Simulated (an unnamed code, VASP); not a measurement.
**AgBr: VASP beside the unnamed code**

```
Ag Br
1.0
     0.00000    2.86668    2.86668
     2.86668    0.00000    2.86668
     2.86668    2.86668    0.00000
Ag Br
1 1
Direct
  0.50000 0.50000 0.50000
  0.00000 0.00000 0.00000
```

Change from the starting cell: volume scaled by 0.98.

Alike in both runs: task single point; functional PBE; k mesh 7 × 7 × 7; occupations fermi-dirac, width 0.03 eV; no spin polarisation.

|  | VASP | unnamed code |
| --- | --- | --- |
| version | VASP 6.6.1 | unnamed code |
| potentials or method | VASP PAW PBE potentials, release 64 (Ag, Br), cutoff 500 eV | all-electron LAPW, scalar-relativistic |

```tsv
	VASP	unnamed code	unnamed code less VASP
pressure (GPa)	2.5	2.5	+0.04
```

The unnamed code ran all-electron here, and VASP with PAW potentials.

Run times:

|  | VASP | unnamed code |
| --- | --- | --- |
| wall time | not given | 5.1 s |
| run on | 1 core | 1 thread |
| processor | Intel Xeon 6975P-C | Intel Xeon 6975P-C (Granite Rapids) |
| launch command | `mpirun -np 1 vasp_std > vasp.out` | `dft run input.yaml --threads 1 --pin off --max-ram 3072MiB --backend cpu --events-out ev --progress --plain --runs-dir out` |

Each run was timed once on a shared host, so it is rough. A time includes anything else that the run computed. The unnamed code was a development build.
